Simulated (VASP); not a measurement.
Here is a VASP 6.6.1 calculation.

The input INCAR:

```
SYSTEM = CaF2
PREC = Accurate
ENCUT = 600
EDIFF = 1E-6
ISMEAR = -1
SIGMA = 0.02
LREAL = .FALSE.
LASPH = .TRUE.
NELM = 120
ALGO = Normal
ISIF = 2
LWAVE = .FALSE.
LCHARG = .FALSE.
GGA = PS
NBANDS = 19
GGA_COMPAT = .FALSE.
```

The input KPOINTS:

```
Automatic mesh
0
G
  8 8 8
  0 0 0
```

The input POSCAR:

```
CaF2
1.0
    0.0000000000      2.7221153164      2.7221153164
    2.7221153164      0.0000000000      2.7221153164
    2.7221153164      2.7221153164      0.0000000000
Ca F
1 2
Direct
    0.0000000000      0.0000000000      0.0000000000
    0.2500000000      0.2500000000      0.2500000000
    0.7500000000      0.7500000000      0.7500000000
```

Potentials or basis: VASP PAW PBE potentials, release 64 (Ca_sv, F).

Run with:

```sh
$ cat potpaw_PBE.64/Ca_sv/POTCAR potpaw_PBE.64/F/POTCAR > POTCAR
$ mpirun -np 1 vasp_std > vasp.out
```

Q: Estimate the band gap on the k mesh.

A: 7.15 eV, indirect (least direct gap 7.41 eV).

Q: What does it give for the pressure?

A: -0.9 GPa.

Caveat: the PAW data sets were made with another functional, which shifts forces and pressure a little. A k mesh can miss the band edges.

Run time: the PBEsol single point behind this (3 atoms in its input) took 10 s on one MPI rank of Intel Xeon 6975P-C (Granite Rapids). The host was shared, so the time is rough.
